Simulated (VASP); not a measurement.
# Re (I4/mmm) in VASP: single point with PBEsol

Aim: the single point of Re with PBEsol.

Everything below comes from runs of VASP 6.6.1. Logs are shortened: lines on timing, memory, paths and dates and some standing lists are left out, and cuts for length are marked.

### 1 The cell of the first run

It takes space group I4/mmm (No. 139, tetragonal). Conventional cell: a = 2.793 Å, b = 2.793 Å, c = 3.910 Å, α = 90.00°, β = 90.00°, γ = 90.00°. Within 3.7 Å of Re (site symmetry 4/mmm) lie 12 Re at 2.78 to 2.79 Å.

### 2 Single point, PBEsol (strain -0.0100 x Voigt [0, 1, 0, 0, 0, 0])

The input, INCAR:

```
PREC = Accurate
ENCUT = 500
EDIFF = 1E-6
ISMEAR = 0
SIGMA = 0.15
LREAL = F
LASPH = T
NELM = 300
ALGO = All
ISIF = 2
LWAVE = F
LCHARG = F
GGA = PS
NBANDS = 10
GGA_COMPAT = F
ISEARCH = 1
KPAR = 4
```

The input, KPOINTS:

```
Automatic mesh
0
Gamma
  20 20 20
```

The input, POSCAR:

```
Re
1.0
    0.0000000000      1.9552500000      1.9750000000
    1.9750000000      0.0000000000      1.9750000000
    1.9750000000      1.9552500000      0.0000000000
Re
1
Direct
    0.0000000000      0.0000000000      0.0000000000
```

Potentials or basis: VASP PAW PBE potentials, release 64 (Re).

Launch:

```console
$ cat potpaw_PBE.64/Re/POTCAR > POTCAR
$ mpirun -np 4 vasp_std > vasp.out
```

OUTCAR:

```text
PREC = Accurate
   ENCUT = 500
   EDIFF = 1E-6
   ISMEAR = 0
   LREAL = F
   LASPH = T
   NELM = 300
   ISIF = 2
   GGA = PS

 ion  position               nearest neighbor table
   1  0.000  0.000  0.000-

  LATTYP: Found a body centered tetragonal cell.
 ALAT       =     2.7930717857
 C/A-ratio  =     1.4000714267

  Lattice vectors:

 A1 = (   0.0000000000,  -1.9552500000,   1.9750000000)
 A2 = (   0.0000000000,  -1.9552500000,  -1.9750000000)
 A3 = (   1.9750000000,   1.9552500000,   0.0000000000)

Analysis of symmetry for initial positions (statically):
=====================================================================
 Subroutine PRICEL returns:
 Original cell was already a primitive cell.

 Routine SETGRP: Setting up the symmetry group for a
 body centered tetragonal supercell.

 Subroutine GETGRP returns: Found 16 space group operations
 (whereof 16 operations were pure point group operations)
 out of a pool of 16 trial point group operations.

The static configuration has the point symmetry D_4h.

Analysis of symmetry for dynamics (positions and initial velocities):
=====================================================================
 Subroutine PRICEL returns:
 Original cell was already a primitive cell.

 Routine SETGRP: Setting up the symmetry group for a
 body centered tetragonal supercell.

 Subroutine GETGRP returns: Found 16 space group operations
 (whereof 16 operations were pure point group operations)
 out of a pool of 16 trial point group operations.

The dynamic configuration has the point symmetry D_4h.

 Subroutine INISYM returns: Found 16 space group operations
 (whereof 16 operations are pure point group operations),
 and found     1 'primitive' translations

----------------------------------------------------------------------------------------

                                     Primitive cell

  volume of cell :      15.2534

  direct lattice vectors                    reciprocal lattice vectors
     0.000000000  1.955250000  1.975000000    -0.253164557  0.255721775  0.253164557
     1.975000000  0.000000000  1.975000000     0.253164557 -0.255721775  0.253164557
     1.975000000  1.955250000  0.000000000     0.253164557  0.255721775 -0.253164557

  length of vectors
     2.779141515  2.793071786  2.779141515     0.439975240  0.439975240  0.439975240

  position of ions in fractional coordinates (direct lattice)
     0.000000000  0.000000000  0.000000000
[... 80 lines left out ...]
   IBRION =     -1    ionic relax: 0-MD 1-quasi-New 2-CG
   NFREE  =      0    steps in history (QN), initial steepest desc. (CG)
   ISIF   =      2    stress and relaxation
   ISYM   =      2    0-nonsym 1-usesym 2-fastsym
   POTIM  = 0.5000    time-step for ionic-motion
   TEBEG  =    0.0;   TEEND  =   0.0 temperature during run
   PSTRESS=    0.0 pullay stress
   NELECT =       7.0000    total number of electrons
   NUPDOWN=      -1.0000    fix difference up-down
   EMIN   =  10.00;   EMAX   =-10.00  energy-range for DOS
   EFERMI =   0.00;   METHOD = LEGACY
   ISMEAR =     0;   SIGMA  =   0.15  broadening in eV -4-tet -1-fermi 0-gaus
   EFERMI_NEDOS =   21; number of points for ismear=-14 and -15
   IALGO  =     58    algorithm
   IMIX   =      4    mixing-type and parameters
     AMIX     =   0.40;   BMIX     =  1.00
     AMIX_MAG =   1.60;   BMIX_MAG =  1.00
  volume/ion in A,a.u.               =      15.25       102.93
  Fermi-wavevector in a.u.,A,eV,Ry     =   1.262754  2.386259 21.695131  1.594547
  Thomas-Fermi vector in A             =   2.396146
   LORBIT       =      0    0 simple, 1 ext, 2 COOP (PROOUT), +10 PAW based schemes
   GGA     = PS    functional components
   LHFCALC =     F    Hartree Fock is set to
   AEXX    =    0.0000 exact exchange contribution
   IVDW    =     0    specifies the selected vdW correction
   LEPSILON=     F    determine dielectric tensor
   LRPA    =     F    only Hartree local field effects (RPA)
 non-spin polarized calculation
 Gauss-broadening in eV      SIGMA  =   0.15
  energy-cutoff  :      500.00
  volume of cell :       15.25
 maximum number of plane-waves:       396
   NGX = 11   NGY = 11   NGZ = 11

 number of electron       7.0000000 magnetization

 Free energy of the ion-electron system (eV)
  ---------------------------------------------------
  ext. energy  EPLUGINS =         0.00000000
  ---------------------------------------------------
  free energy    TOTEN  =       -13.27327719 eV

  energy without entropy =      -13.26341327  energy(sigma->0) =      -13.26834523

 E-fermi :   7.5506     XC(G=0): -13.6241

 val. band max:        7.5501509816   @ k =  -0.2000   0.2500   0.1000
 cond. band min:       7.5525174993   @ k =   0.5000   0.2500   0.0500
 fundamental gap:      0.0023665177
 Fermi energy:         7.5505875847

 k-point     1 :       0.0000    0.0000    0.0000
  band No.  band energies     occupation
      1      -2.3663      2.00000
      2       5.6738      2.00000
      3       5.6738      2.00000
      4       5.8132      2.00000
      5       8.6413      0.00000
      6       8.8309      0.00000
      7      21.4615      0.00000
      8      26.7739      0.00000
      9      26.7741      0.00000
     10      27.1100      0.00000
[... 287 lines left out ...]
 k-point    24 :      -0.3500    0.0500    0.0000
  band No.  band energies     occupation
      1       0.9026      2.00000
      2       5.6470      2.00000
      3       5.8895      2.00000
      4       5.8972      2.00000
      5       9.8613      0.00000
      6      10.7338      0.00000
      7      19.0055      0.00000
      8      22.6288      0.00000
      9      28.3621      0.00000
     10      30.0113      0.00000

 [... further k-points ...]

------------------------ aborting loop because EDIFF is reached ----------------------------------------

  FORCE on cell =-STRESS in cart. coord.  units (eV):
  Direction    XX          YY          ZZ          XY          YZ          ZX
  --------------------------------------------------------------------------------------
  -------------------------------------------------------------------------------------
  Total       -1.5881274     -1.3308102     -1.5881274      0.0000000      0.0000000      0.0000000
  in kB     -166.8128242   -139.7848888   -166.8128242      0.0000000      0.0000000      0.0000000
  external PRESSURE =    -157.8035124 kB  Pullay stress =       0.0000000 kB

 VOLUME and BASIS-vectors are now :
 -----------------------------------------------------------------------------
  energy-cutoff  :      500.00
  volume of cell :       15.25
      direct lattice vectors                 reciprocal lattice vectors
     0.000000000  1.955250000  1.975000000    -0.253164557  0.255721775  0.253164557
     1.975000000  0.000000000  1.975000000     0.253164557 -0.255721775  0.253164557
     1.975000000  1.955250000  0.000000000     0.253164557  0.255721775 -0.253164557

 POSITION                                       TOTAL-FORCE (eV/Angst)
 -----------------------------------------------------------------------------------
      0.00000      0.00000      0.00000         0.000000      0.000000      0.000000
 -----------------------------------------------------------------------------------
    total drift:                                0.000000      0.000000     -0.000000

  FREE ENERGIE OF THE ION-ELECTRON SYSTEM (eV)
  ---------------------------------------------------
  free  energy   TOTEN  =       -13.2732771855 eV

  energy  without entropy=      -13.2634133186  energy(sigma->0) =      -13.26834525
```

stdout:

```text
POSCAR found type information on POSCAR Re
 POSCAR found :  1 types and       1 ions
 scaLAPACK will be used
 -----------------------------------------------------------------------------
|                                                                             |
[... 51 lines left out ...]
 gam= 2.635 trial= 0.318  step=  0.2796 mean=  0.3180
 gam= 0.375 g(H,U,f)=  0.360E-05 0.917E-08 0.853E-10 ort(H,U,f) =-0.320E-06-0.178E-08 0.199E-08
 gam= 0.375 trial= 0.314  step=  0.1471 mean=  0.3142
 gam= 0.189 g(H,U,f)=  0.675E-06 0.703E-08 0.299E-10 ort(H,U,f) =-0.525E-07-0.442E-08-0.231E-09
 gam= 0.189 trial= 0.297  step=  0.2456 mean=  0.2975
 final diagonalization occupied
```

Run time: 21 s. Hardware: 4 MPI ranks of Intel Xeon Platinum 8375C at 2.90GHz (Ice Lake), shared host; peak memory 0.28 GiB.

Results:

```yaml
Free_energy: -13.2733 eV
Pressure: -15.8 GPa
Band_gap_on_the_k_mesh: zero (an odd number of electrons rules out a gap without spin polarisation)
```

Levels at points of the mesh, in eV from the Fermi level:
| k point | band 1 | band 2 | band 3 | band 4 | band 5 | band 6 | band 7 | band 8 |
| --- | --- | --- | --- | --- | --- | --- | --- | --- |
| (0.00, 0.00, 0.00) | -9.92 | -1.88 | -1.88 | -1.74 | 1.09 | 1.28 | 13.91 | 19.22 |
| (0.50, 0.00, 0.00) | -6.64 | -2.10 | -1.95 | 0.15 | 3.57 | 3.66 | 9.43 | 13.39 |
| (0.50, 0.50, 0.00) | -6.55 | -5.68 | 2.57 | 3.56 | 4.25 | 4.39 | 11.97 | 12.10 |
| (0.50, 0.00, 0.50) | -6.53 | -5.70 | 2.78 | 3.55 | 4.33 | 4.33 | 11.86 | 11.86 |

Caveat: the cell differs from its parent crystal (strain -0.0100 x Voigt [0, 1, 0, 0, 0, 0]); the cell stands under tension; the PAW data sets were made with another functional, which shifts forces and pressure a little; spin-orbit coupling is left out, which moves the levels of the heavy elements.
